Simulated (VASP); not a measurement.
A run of VASP 6.6.1:

The input INCAR:

```
ALGO = Normal ; EDIFF = 1E-6
ENCUT = 520 ; ISIF = 2
ISMEAR = 1 ; LASPH = True
LCHARG = True ; LELF = True
LREAL = False ; LVHAR = True
LWAVE = False ; NBANDS = 37
NELM = 100 ; PREC = Accurate
SIGMA = 0.15
```

The input KPOINTS:

```
k-points
0
Gamma
  3 4 3
```

Contents of POSCAR:

```
LiIrClF5
1.0
    2.6452650000      4.6999110000      0.0230110000
   -2.7200820000      4.7431060000      0.0217680000
   -2.6940280000      1.6186300000      4.8296860000
Li Ir F Cl
1 1 5 1
Direct
    0.4318197077      0.1515744268      0.2405653131
    0.0034662982      0.9923288832      0.0219683478
    0.3083659919      0.0756975360      0.8463261186
    0.6414448801      0.4672425236      0.7321106955
    0.7649305795      0.9013608796      0.2713752734
    0.3574642618      0.5963385444      0.2948128082
    0.0375323834      0.1877073840      0.2565268897
    0.9438650471      0.8169274583      0.7472682167
```

Potentials or basis: VASP PAW LDA potentials, release 64 (Li_sv, Ir, F, Cl).

Launch:

```bash
$ cat potpaw_LDA.64/Li_sv/POTCAR potpaw_LDA.64/Ir/POTCAR potpaw_LDA.64/F/POTCAR potpaw_LDA.64/Cl/POTCAR > POTCAR
$ mpirun -np 1 vasp_std > vasp.out
```

Hardware: 1 thread of Intel(R) Xeon(R) 6975P-C (Granite Rapids), with other jobs on the host.

Problem. How long does it take, and how much memory?

Solution. It took 76 s on 1 thread of Intel(R) Xeon(R) 6975P-C (Granite Rapids), with other jobs on the host, peak memory 0.26 GiB. Counts: scf iterations 18, k points 19.
